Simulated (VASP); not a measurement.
Here is a VASP 6.6.1 calculation.

INCAR

```
ALGO     = Normal         # electronic algorithm
EDIFF    = 1E-8           # SCF threshold, eV
ENCUT    = 520            # plane-wave cutoff, eV
GGA      = PE             # functional
ISIF     = 2              # what is computed and relaxed
ISMEAR   = -1             # smearing method
LASPH    = True           # aspherical terms in the spheres
LCHARG   = False          # write CHGCAR
LEFG     = True         
LREAL    = Auto         
LUSENCCL = False        
LWAVE    = False          # write WAVECAR
NBANDS   = 246            # bands
NELECT   = 432.0        
NELM     = 80             # most SCF steps
PREC     = Accurate       # precision mode
SIGMA    = 0.01           # smearing width, eV
```

The input KPOINTS:

```
k-points
0
Gamma
  3 2 2
```

The input POSCAR:

```
Zn24IO23
1.0
    6.4986160000      0.0000000000      0.0000000000
   -4.8739620000      8.4419498181      0.0000000000
    0.0000000000      0.0000000000     10.4114180000
Zn I O
24 1 23
Direct
    0.1666666666      0.2222222222      0.2500000000
    0.1666666666      0.2222222222      0.7500000000
    0.1666666666      0.5555555556      0.2500000000
    0.1666666666      0.5555555556      0.7500000000
    0.1666666666      0.8888888889      0.2500000000
    0.1666666666      0.8888888889      0.7500000000
    0.6666666666      0.2222222222      0.2500000000
    0.6666666666      0.2222222222      0.7500000000
    0.6666666666      0.5555555556      0.2500000000
    0.6666666666      0.5555555556      0.7500000000
    0.6666666666      0.8888888889      0.2500000000
    0.6666666666      0.8888888889      0.7500000000
    0.3333333334      0.1111111111      0.0000000000
    0.3333333334      0.1111111111      0.5000000000
    0.3333333334      0.4444444444      0.0000000000
    0.3333333334      0.4444444444      0.5000000000
    0.3333333334      0.7777777778      0.0000000000
    0.3333333334      0.7777777778      0.5000000000
    0.8333333334      0.1111111111      0.0000000000
    0.8333333334      0.1111111111      0.5000000000
    0.8333333334      0.4444444444      0.0000000000
    0.8333333334      0.4444444444      0.5000000000
    0.8333333334      0.7777777778      0.0000000000
    0.8333333334      0.7777777778      0.5000000000
    0.3333333334      0.1111111111      0.1895050000
    0.3333333334      0.1111111111      0.6895050000
    0.3333333334      0.4444444444      0.1895050000
    0.3333333334      0.4444444444      0.6895050000
    0.3333333334      0.7777777778      0.1895050000
    0.3333333334      0.7777777778      0.6895050000
    0.8333333334      0.1111111111      0.1895050000
    0.8333333334      0.1111111111      0.6895050000
    0.8333333334      0.4444444444      0.1895050000
    0.8333333334      0.4444444444      0.6895050000
    0.8333333334      0.7777777778      0.1895050000
    0.8333333334      0.7777777778      0.6895050000
    0.1666666666      0.2222222222      0.4395050000
    0.1666666666      0.2222222222      0.9395050000
    0.1666666666      0.5555555556      0.4395050000
    0.1666666666      0.5555555556      0.9395050000
    0.1666666666      0.8888888889      0.4395050000
    0.1666666666      0.8888888889      0.9395050000
    0.6666666666      0.2222222222      0.4395050000
    0.6666666666      0.2222222222      0.9395050000
    0.6666666666      0.5555555556      0.4395050000
    0.6666666666      0.5555555556      0.9395050000
    0.6666666666      0.8888888889      0.4395050000
    0.6666666666      0.8888888889      0.9395050000
```

Potentials or basis: VASP PAW PBE potentials, release 64 (Zn, I, O).

Launch:

```sh
$ cat potpaw_PBE.64/Zn/POTCAR potpaw_PBE.64/I/POTCAR potpaw_PBE.64/O/POTCAR > POTCAR
$ mpirun -np 1 vasp_std > vasp.out
```

(1) Predict the largest force.

Results:

(1) 13.977 eV/Å.

Caveat: the cell carries a net charge on a neutralising background, which shifts energy and pressure; without QUAD_EFG the Cq values of the log hold for a quadrupole moment of 1 mb, not for the nuclei.

The VASP run behind this (48 atoms in its input) took 3.3 min of wall time on one NVIDIA H100 GPU, with one MPI rank of Intel Xeon 8481C. The host was shared with other jobs, which can slow a run.
